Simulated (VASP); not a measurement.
Input of a VASP 6.6.1 run:

Contents of INCAR:

```
PREC = Accurate ; ENCUT = 400
EDIFF = 1E-6 ; ISMEAR = 0
SIGMA = 0.1 ; LREAL = F
LASPH = T ; NELM = 120
ALGO = Normal ; ISIF = 2
LWAVE = F ; LCHARG = F
LDIPOL = T ; IDIPOL = 3
DIPOL = 0.5 0.5 0.491 ; GGA = PE
NBANDS = 20 ; GGA_COMPAT = F
NELMDL = -8
```

The input KPOINTS:

```
regular mesh
0
Gamma
  6 6 1
```

File POSCAR:

```
In2H
1.0
    4.4566726500      0.0000000000      0.0000000000
   -2.2283363300      3.8595917400      0.0000000000
    0.0000000000      0.0000000000     15.0000000000
In H
2 1
Direct
    0.3333333300      0.6666666700      0.4718821900
    0.6666666700      0.3333333300      0.4718821900
    0.0000000000      0.0000000000      0.5281178100
```

Potentials or basis: VASP PAW PBE potentials, release 64 (In_d, H).

Launch:

```console
$ cat potpaw_PBE.64/In_d/POTCAR potpaw_PBE.64/H/POTCAR > POTCAR
$ mpirun -np 1 vasp_std > vasp.out
```

**Question.** Predict the band gap on the k mesh.

**Answer.** Zero (an odd number of electrons rules out a gap without spin polarisation).

**Question.** What does it give for the largest force?

**Answer.** 0.038 eV/Å.

Forces on the atoms (eV/Å):
```
In   0.000  0.000 -0.019
In   0.000  0.000 -0.019
H    0.000  0.000  0.038
```

Caveat: spin-orbit coupling is left out, which moves the levels of the heavy elements.

The PBE single point behind this (3 atoms in its input) needed 44 s (wall time) on one MPI rank of Intel Xeon 8481C. The host was shared with other jobs, which can slow a run.
